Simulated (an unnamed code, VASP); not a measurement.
**Two plane-wave programs on MnO2**

```
Mn O
1.0
     2.85658    0.00000    0.00000
    -1.42829    2.47387    0.00000
     0.00000    0.00000    4.55536
Mn O
1 2
Direct
  0.00000 0.00000 0.50000
  0.33333 0.66667 0.70629
  0.66667 0.33333 0.29371
```

Alike in both runs: task relaxation of the atoms; functional PBEsol; k mesh 9 × 9 × 5; occupations fermi-dirac, width 0.05 eV; collinear spin.

|  | VASP | unnamed code |
| --- | --- | --- |
| version | VASP 6.6.1 | unnamed code |
| potentials or method | VASP PAW PBE potentials, release 64 (Mn_pv, O) | unnamed-code PAW |
| plane-wave cutoff (eV) | 520 | 420 |
| valence electrons in the cell | 25 | 27 |

VASP gave:

* gap on the k mesh at the Fermi level, each at its own relaxed structure (eV): 0.68
* net moment per atom (μB): 1.00
* size of the moment on the site where the two differ most (μB): 2.83

What did the unnamed code give for the same quantities?

gap on the k mesh at the Fermi level, each at its own relaxed structure (eV): 0.70; net moment per atom (μB): 1.00; size of the moment on the site where the two differ most (μB): 2.48.

VASP's potentials were made for PBE, not for PBEsol. Site moments also hang on the region over which each program counts them. VASP's potentials hold 25 valence electrons a cell and the unnamed code's 27, so a difference there can come from the potentials and not from the codes.

Noted on the unnamed code's run: odd divisions of the mesh miss points on the zone boundary, where band edges often lie, so the gap on the mesh can be too wide.

How long it took:

|  | VASP | unnamed code |
| --- | --- | --- |
| wall time | not given | 11 s |
| run on | 1 MPI rank | 2 threads |
| processor | AMD EPYC 7R13 (Zen 3) | Intel Xeon at 2.5 GHz (Skylake/Cascade Lake) |
| GPUs | 1 NVIDIA H100 GPU | none |
| launch command | `mpirun -np 1 vasp_std > vasp.out` | `dft run input.yaml --threads 2 --pin off --max-ram 5632MiB --backend cpu --events-out ev --progress --plain --runs-dir out` |

Each run was timed once on a host shared with other jobs, which can slow it. The unnamed code's time covers its whole relaxation, of 2 steps. The unnamed code was a development build.
